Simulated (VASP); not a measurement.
Input of a VASP 6.6.1 run:

INCAR

```
ALGO = Normal ; EDIFF = 1E-6
ENCUT = 500 ; GGA = PE
GGA_COMPAT = F ; ISIF = 2
ISMEAR = 1 ; LASPH = T
LCHARG = F ; LREAL = F
LWAVE = F ; NBANDS = 24
NELM = 120 ; PREC = Accurate
SIGMA = 0.5
```

Contents of KPOINTS:

```
k-points
0
Gamma
  4 4 2
```

POSCAR

```
NaTlTe2
1.0
    4.6345929514      0.0000000000      0.0000000000
    0.0000000000      4.6345929514      0.0000000000
    0.0000000000      0.0000000000      7.4229362525
Na Te Tl
1 2 1
Direct
    0.0000000000      0.0000000000      0.0000000000
    0.0000000000      0.5000000000      0.2685705902
    0.5000000000      0.0000000000      0.7314294098
    0.5000000000      0.5000000000      0.5000000000
```

Potentials or basis: VASP PAW PBE potentials, release 64 (Na_pv, Te, Tl_d).

Command:

```console
$ cat potpaw_PBE.64/Na_pv/POTCAR potpaw_PBE.64/Te/POTCAR potpaw_PBE.64/Tl_d/POTCAR > POTCAR
$ mpirun -np 1 vasp_std > vasp.out
```

Predict the largest force.

0.143 eV/Å.

Estimate the band gap on the k mesh.

0.07 eV.

What does it give for the pressure?

1.0 GPa.

Forces on the atoms (eV/Å):
```
Na   0.000  0.000  0.000
Te   0.000  0.000 -0.143
Te   0.000  0.000  0.143
Tl   0.000  0.000  0.000
```

Caveat: the k points lie up to 0.42 Å⁻¹ apart; the smearing spreads over this small gap; spin-orbit coupling is left out, which moves the levels of the heavy elements. A k mesh can miss the band edges.

Timing: the PBE single point behind this (4 atoms in its input) took 38 s on one MPI rank of Intel Xeon 8481C. The host was shared, so the time is rough.
